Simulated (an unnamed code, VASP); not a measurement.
# GaN: VASP beside the unnamed code

```
Ga N
1.0
    -0.23741    2.13672    2.13672
     2.13672   -0.23741    2.13672
     2.13672    2.13672   -0.23741
Ga N
1 1
Direct
  0.00000 0.00000 0.00000
  0.75000 0.75000 0.75000
```

Alike in both runs: task single point; functional r2SCAN; k mesh 12 × 12 × 12; occupations gaussian, width 0.05 eV; no spin polarisation.

```csv
,VASP,unnamed code
version,VASP 6.6.1,unnamed code
potentials or method,"VASP PAW PBE potentials, release 64 (Ga_d, N), cutoff 520 eV","scalar-relativistic, plane waves, PAW"
valence electrons in the cell,18,18
```

VASP gave:

```
gap on the k mesh at the Fermi level (eV)                     : 1.45
least direct gap on the mesh (eV)                             : 1.45
pressure (GPa)                                                : 9.5
traceless stress, the component that is largest in VASP (GPa) : 25.70
rms of the force components (eV/Å)                            : 1.839
```

Question: Estimate the unnamed code's values.

Answer: gap on the k mesh at the Fermi level (eV): 1.47; least direct gap on the mesh (eV): 1.47; pressure (GPa): 8.4; traceless stress, the component that is largest in VASP (GPa): 25.45; rms of the force components (eV/Å): 1.811.

VASP's potentials were made for PBE, not for r2SCAN. Atom by atom the forces differ by 0.029 eV/Å (rms over components).

How long it took:

|  | VASP | unnamed code |
| --- | --- | --- |
| wall time | not given | 13 s |
| run on | 1 core | 1 thread |
| processor | Intel Xeon Platinum 8488C (Sapphire Rapids) | Intel Xeon Platinum 8259CL (Skylake/Cascade Lake) |
| launch command | `mpirun -np 1 vasp_std > vasp.out` | `dft run input.yaml --threads 1 --pin off --max-ram 2560MiB --backend cpu --events-out ev --progress --plain --runs-dir out` |

Each time is that of a single run on a shared host, so it is rough. A time includes anything else that the run computed. The unnamed code was a development build.
